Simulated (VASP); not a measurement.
# WS2 in VASP: single point with PBE+D3(BJ)

Aim: the single point of WS2 with PBE+D3(BJ).

All numbers are computed with VASP 6.6.1; they aren't measurements. Logs are shortened: lines on timing, memory, paths and dates and some standing lists are left out, and cuts for length are marked.

### Step 1. The cell of the first run

The cell holds a slab with vacuum, 3 atoms: a = 3.160 Å, b = 3.160 Å, c = 20.250 Å, α = 90.00°, β = 90.00°, γ = 120.00°.

### Step 2. Single point, PBE+D3(BJ)

File INCAR:

```
PREC     = Accurate       # precision mode
ENCUT    = 400            # plane-wave cutoff, eV
EDIFF    = 1E-6           # SCF threshold, eV
ISMEAR   = 0              # smearing method
SIGMA    = 0.05           # smearing width, eV
LREAL    = False          # projectors in reciprocal space
LASPH    = True           # aspherical terms in the spheres
NELM     = 120            # most SCF steps
ALGO     = Normal         # electronic algorithm
ISIF     = 2              # what is computed and relaxed
LWAVE    = False          # write WAVECAR
LCHARG   = False          # write CHGCAR
LDIPOL   = True         
IDIPOL   = 3            
DIPOL    = 0.5 0.5 0.500
GGA      = PE             # functional
IVDW     = 12             # dispersion correction
NBANDS   = 20             # bands
GGA_COMPAT= False        
NELMDL   = -8
```

File KPOINTS:

```
Automatic mesh
0
Gamma
  12 12 1
```

File POSCAR:

```
WS2
1.0
    3.1596402713      0.0000000000      0.0000000000
   -1.5798201357      2.7363287418      0.0000000000
    0.0000000000      0.0000000000     20.2500000750
S W
2 1
Direct
    0.3333333333      0.6666666667      0.4221654214
    0.3333333333      0.6666666667      0.5778345847
    0.6666666667      0.3333333333      0.4999999938
```

Potentials or basis: VASP PAW PBE potentials, release 64 (S, W_sv).

Started as:

```sh
$ cat potpaw_PBE.64/S/POTCAR potpaw_PBE.64/W_sv/POTCAR > POTCAR
$ mpirun -np 1 vasp_std > vasp.out
```

OUTCAR:

```text
PREC = Accurate
   ENCUT = 400
   EDIFF = 1E-6
   ISMEAR = 0
   LREAL = False
   LASPH = True
   NELM = 120
   ISIF = 2
   GGA = PE
   IVDW = 12
   NELMDL = -8
 IVDW          = 12

 ion  position               nearest neighbor table
   1  0.333  0.667  0.422-   3 2.41   3 2.41   3 2.41
   2  0.333  0.667  0.578-   3 2.41   3 2.41   3 2.41
   3  0.667  0.333  0.500-   1 2.41   1 2.41   1 2.41   2 2.41   2 2.41   2 2.41

  LATTYP: Found a hexagonal cell.
 ALAT       =     3.1596402713
 C/A-ratio  =     6.4089574560

  Lattice vectors:

 A1 = (   3.1596402713,   0.0000000000,   0.0000000000)
 A2 = (  -1.5798201357,   2.7363287418,   0.0000000000)
 A3 = (   0.0000000000,   0.0000000000,  20.2500000750)

Analysis of symmetry for initial positions (statically):
=====================================================================
 Subroutine PRICEL returns:
 Original cell was already a primitive cell.

 Routine SETGRP: Setting up the symmetry group for a
 hexagonal supercell.

 Subroutine GETGRP returns: Found 12 space group operations
 (whereof 12 operations were pure point group operations)
 out of a pool of 24 trial point group operations.

The static configuration has the point symmetry D_3h.

Analysis of symmetry for dynamics (positions and initial velocities):
=====================================================================
 Subroutine PRICEL returns:
 Original cell was already a primitive cell.

 Routine SETGRP: Setting up the symmetry group for a
 hexagonal supercell.

 Subroutine GETGRP returns: Found 12 space group operations
 (whereof 12 operations were pure point group operations)
 out of a pool of 24 trial point group operations.

The dynamic configuration has the point symmetry D_3h.

 Subroutine INISYM returns: Found 12 space group operations
 (whereof 12 operations are pure point group operations),
 and found     1 'primitive' translations

----------------------------------------------------------------------------------------

                                     Primitive cell

  volume of cell :     175.0777

  direct lattice vectors                    reciprocal lattice vectors
     3.159640271  0.000000000  0.000000000     0.316491725  0.182726583  0.000000000
    -1.579820136  2.736328742  0.000000000     0.000000000  0.365453165  0.000000000
     0.000000000  0.000000000 20.250000075     0.000000000  0.000000000  0.049382716

  length of vectors
     3.159640271  3.159640271 20.250000075     0.365453165  0.365453165  0.049382716

  position of ions in fractional coordinates (direct lattice)
     0.333333333  0.666666667  0.422165421
     0.333333333  0.666666667  0.577834585
     0.666666667  0.333333333  0.499999994

  ion indices of the primitive-cell ions
   primitive index   ion index
                 1           1
                 2           2
                 3           3

----------------------------------------------------------------------------------------

 KPOINTS: Automatic mesh

Automatic generation of k-mesh.
 Grid dimensions read from file:
 generate k-points for:   12   12    1

 Generating k-lattice:

  Cartesian coordinates                     Fractional coordinates (reciprocal lattice)
     0.026374310  0.015227215  0.000000000     0.083333333  0.000000000  0.000000000
     0.000000000  0.030454430  0.000000000     0.000000000  0.083333333  0.000000000
     0.000000000  0.000000000  0.049382716     0.000000000  0.000000000  1.000000000

  Length of vectors
     0.030454430  0.030454430  0.049382716

  Shift w.r.t. Gamma in fractional coordinates (k-lattice)
     0.000000000  0.000000000  0.000000000

 Subroutine IBZKPT returns following result:
 ===========================================

 Found     19 irreducible k-points:

 Following reciprocal coordinates:
            Coordinates               Weight
  0.000000  0.000000  0.000000      1.000000
  0.083333 -0.000000  0.000000      6.000000
  0.166667 -0.000000  0.000000      6.000000
  0.250000 -0.000000  0.000000      6.000000
  0.333333 -0.000000  0.000000      6.000000
  0.416667 -0.000000  0.000000      6.000000
[... 11 lines left out ...]
  0.333333  0.250000  0.000000     12.000000
  0.333333  0.333333  0.000000      2.000000
   k-points           NKPTS =     19   k-points in BZ     NKDIM =     19   number of bands    NBANDS=     20
   number of dos      NEDOS =    301   number of ions     NIONS =      3
   total plane-waves  NPLWV =  80640
   dimension x,y,z NGX =    24 NGY =   24 NGZ =  140
   dimension x,y,z NGXF=    48 NGYF=   48 NGZF=  280
   ions per type =               2   1
   NGX,Y,Z   is equivalent  to a cutoff of  12.63, 12.63, 11.49 a.u.
   NGXF,Y,Z  is equivalent  to a cutoff of  25.26, 25.26, 22.99 a.u.
 SYSTEM =  unknown system
   PREC   = accura    normal or accurate (medium, high low for compatibility)
   ISTART =      0    job   : 0-new  1-cont  2-samecut
   ICHARG =      2    charge: 1-file 2-atom 10-const
   ISPIN  =      1    spin polarized calculation?
   LNONCOLLINEAR =      F non collinear calculations
   LSORBIT =      F    spin-orbit coupling
   LASPH  =      T    aspherical Exc in radial PAW
   ENCUT  =  400.0 eV  29.40 Ry    5.42 a.u.   5.15  5.15 33.02*2*pi/ulx,y,z
   NELM   =    120;   NELMIN=  2; NELMDL= -8     # of ELM steps
   EDIFF  = 0.1E-05   stopping-criterion for ELM
   LREAL  =      F    real-space projection
   EDIFFG = 0.1E-04   stopping-criterion for IOM
   NSW    =      0    number of steps for IOM
   IBRION =     -1    ionic relax: 0-MD 1-quasi-New 2-CG
   NFREE  =      0    steps in history (QN), initial steepest desc. (CG)
   ISIF   =      2    stress and relaxation
   ISYM   =      2    0-nonsym 1-usesym 2-fastsym
   POTIM  = 0.5000    time-step for ionic-motion
   TEBEG  =    0.0;   TEEND  =   0.0 temperature during run
   PSTRESS=    0.0 pullay stress
   NELECT =      26.0000    total number of electrons
   NUPDOWN=      -1.0000    fix difference up-down
   EMIN   =  10.00;   EMAX   =-10.00  energy-range for DOS
   EFERMI =   0.00;   METHOD = LEGACY
   ISMEAR =     0;   SIGMA  =   0.05  broadening in eV -4-tet -1-fermi 0-gaus
   EFERMI_NEDOS =   21; number of points for ismear=-14 and -15
   IALGO  =     38    algorithm
   IMIX   =      4    mixing-type and parameters
     AMIX     =   0.40;   BMIX     =  1.00
     AMIX_MAG =   1.60;   BMIX_MAG =  1.00
  volume/ion in A,a.u.               =      58.36       393.83
  Fermi-wavevector in a.u.,A,eV,Ry     =   0.866940  1.638279 10.225931  0.751585
  Thomas-Fermi vector in A             =   1.985402
   LORBIT       =      0    0 simple, 1 ext, 2 COOP (PROOUT), +10 PAW based schemes
   GGA     = PE    functional components
   LHFCALC =     F    Hartree Fock is set to
   AEXX    =    0.0000 exact exchange contribution
   IVDW    =    12    specifies the selected vdW correction
   LEPSILON=     F    determine dielectric tensor
   LRPA    =     F    only Hartree local field effects (RPA)
 non-spin polarized calculation
 Gauss-broadening in eV      SIGMA  =   0.05
  energy-cutoff  :      400.00
  volume of cell :      175.08
 maximum number of plane-waves:      3201
 NGX is ok and might be reduce to    24

 dipolmoment           0.000000      0.000000     -0.000000 electrons x Angstroem

 number of electron      25.9999999 magnetization

 dipolmoment           0.000000      0.000000      0.000000 electrons x Angstroem

 Free energy of the ion-electron system (eV)
  ---------------------------------------------------
  ext. energy  EPLUGINS =         0.00000000
  ---------------------------------------------------
  free energy    TOTEN  =       -23.66533708 eV

  energy without entropy =      -23.66533708  energy(sigma->0) =      -23.66533708

 E-fermi :  -1.4524     XC(G=0):  -3.8479

 val. band max:       -1.8526729214   @ k =   0.3333   0.3333   0.0000
 cond. band min:       0.0701583230   @ k =   0.3333   0.3333   0.0000
 fundamental gap:      1.9228312444
 Fermi energy:        -1.4523666498

 k-point     1 :       0.0000    0.0000    0.0000
  band No.  band energies     occupation
      1     -75.8614      2.00000
      2     -40.1116      2.00000
      3     -39.9380      2.00000
      4     -39.9380      2.00000
      5     -16.6750      2.00000
      6     -15.0515      2.00000
[... 12 lines left out ...]
     19       3.4871      0.00000
     20       3.7580      0.00000

 k-point     2 :       0.0833   -0.0000    0.0000
  band No.  band energies     occupation
      1     -75.8601      2.00000
      2     -40.1072      2.00000
      3     -39.9625      2.00000
      4     -39.9437      2.00000
      5     -16.5577      2.00000
      6     -15.0074      2.00000
[... 12 lines left out ...]
     19       3.6278      0.00000
     20       4.1042      0.00000

 k-point     3 :       0.1667   -0.0000    0.0000
  band No.  band energies     occupation
      1     -75.8567      2.00000
      2     -40.0951      2.00000
      3     -40.0290      2.00000
      4     -39.9592      2.00000
      5     -16.2231      2.00000
      6     -14.8818      2.00000
[... 12 lines left out ...]
     19       4.0340      0.00000
     20       4.6799      0.00000

 k-point     4 :       0.2500   -0.0000    0.0000
  band No.  band energies     occupation
      1     -75.8521      2.00000
      2     -40.1186      2.00000
      3     -40.0786      2.00000
      4     -39.9803      2.00000
      5     -15.7251      2.00000
      6     -14.6968      2.00000
[... 314 lines left out ...]
 k-point    18 :       0.3333    0.2500    0.0000
  band No.  band energies     occupation
      1     -75.8411      2.00000
      2     -40.2324      2.00000
      3     -40.1259      2.00000
      4     -40.0394      2.00000
      5     -14.2512      2.00000
      6     -14.1334      2.00000
[... 12 lines left out ...]
     19       5.9245      0.00000
     20       7.2738      0.00000

 k-point    19 :       0.3333    0.3333    0.0000
  band No.  band energies     occupation
      1     -75.8405      2.00000
      2     -40.2038      2.00000
      3     -40.1695      2.00000
      4     -40.0372      2.00000
      5     -14.1545      2.00000
      6     -14.0889      2.00000
[... 12 lines left out ...]
     19       5.3045      0.00000
     20       7.4828      0.00000

------------------------ aborting loop because EDIFF is reached ----------------------------------------

 vacuum level on the upper side and lower side of the slab       (xc-potential included)        -0.238        -0.238

 Edisp (eV)   -0.93074

 E8    (eV) :    -0.4184

  FORCE on cell =-STRESS in cart. coord.  units (eV):
  Direction    XX          YY          ZZ          XY          YZ          ZX
  --------------------------------------------------------------------------------------
  -------------------------------------------------------------------------------------
  Total      -0.02019    -0.02019    -0.02992     0.00000     0.00000    -0.00000
  in kB      -0.18474    -0.18474    -0.27377     0.00000     0.00000    -0.00000
  external pressure =       -0.21 kB  Pullay stress =        0.00 kB

 VOLUME and BASIS-vectors are now :
 -----------------------------------------------------------------------------
  energy-cutoff  :      400.00
  volume of cell :      175.08
      direct lattice vectors                 reciprocal lattice vectors
     3.159640271  0.000000000  0.000000000     0.316491725  0.182726583  0.000000000
    -1.579820136  2.736328742  0.000000000     0.000000000  0.365453165  0.000000000
     0.000000000  0.000000000 20.250000075     0.000000000  0.000000000  0.049382716

 POSITION                                       TOTAL-FORCE (eV/Angst)
 -----------------------------------------------------------------------------------
     -0.00000      1.82422      8.54885        -0.000000     -0.000000     -0.001037
     -0.00000      1.82422     11.70115         0.000000      0.000000      0.001037
      1.57982      0.91211     10.12500         0.000000      0.000000      0.000000
 -----------------------------------------------------------------------------------
    total drift:                                0.000000     -0.000000      0.000172

  FREE ENERGIE OF THE ION-ELECTRON SYSTEM (eV)
  ---------------------------------------------------
  free  energy   TOTEN  =       -24.5960800627 eV

  energy  without entropy=      -24.5960800627  energy(sigma->0) =      -24.59608006

 vacuum level on the upper side and lower side of the slab         3.618         3.617
```

It took 76 s on 1 thread of Intel Xeon (Emerald Rapids), shared host; peak memory 0.28 GiB.

What came out:

```
Free energy                : -24.5961 eV
Band gap on the k mesh     : 1.92 eV
Dispersion energy per atom : -0.310 eV
```

Caveat: spin-orbit coupling is left out, which moves the levels of the heavy elements.
